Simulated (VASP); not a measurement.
Write the native input for VASP 6.6.1 that does the following.

```yaml
Task: single point
Functional: PBE
Potentials_or_basis: VASP PAW PBE potentials, release 64 (Ni)
Cutoff: 600 eV
k_mesh: 2 × 2 × 2, shifted
Occupations: fermi-dirac, width 0.15 eV
Spin: collinear spin, ferromagnetic start
Starting_moments: "[2.0, 2.0] μB"
Dipole_correction: no
Further_INCAR_settings: ALGO = Normal; EDIFF = 1e-06; NBANDS = 21
```

The structure of Ni lies in POSCAR:

```
Ni
1.0
    3.7113450000     -0.1220410000      0.0254050000
   -1.9613630000      3.4170060000     -0.0170290000
    0.0345820000     -0.0068010000      5.0184110000
Ni
2
Direct
    0.4733660000      0.6135630000      0.9647200000
    0.8913390000      1.2931010000      0.9342010000
```

These files were run (other wordings do the same):

INCAR

```
PREC = Accurate
ENCUT = 600
EDIFF = 1E-6
ISMEAR = -1
SIGMA = 0.15
LREAL = F
LASPH = T
NELM = 200
ALGO = Normal
ISIF = 2
LWAVE = F
LCHARG = T
ISPIN = 2
MAGMOM = 2 2
LORBIT = 11
LMAXMIX = 4
GGA = PE
LELF = T
LVHAR = T
NBANDS = 21
GGA_COMPAT = F
```

KPOINTS

```
Automatic mesh
0
Gamma
  2 2 2
  0.5 0.5 0.5
```

Potentials or basis: VASP PAW PBE potentials, release 64 (Ni).

Run with:

```console
$ cat potpaw_PBE.64/Ni/POTCAR > POTCAR
$ mpirun -np 1 vasp_std > vasp.out
```

Results of the run:

- Pressure: 4.7 GPa
- Largest force: 6.347 eV/Å
- Net moment: 1.83 μB per cell
- Site moments: Ni +0.90 μB
- Valence electrons inside the program's atomic spheres: Ni 9.23

Caveat: the k points lie up to 0.94 Å⁻¹ apart, too coarse for converged energies, forces and pressures; forces of over 1 eV/Å act on the atoms, so gaps and moduli don't describe the material at rest.

Wall time 21 s on 1 thread of Intel Xeon 8481C (shared host), peak memory 0.21 GiB.
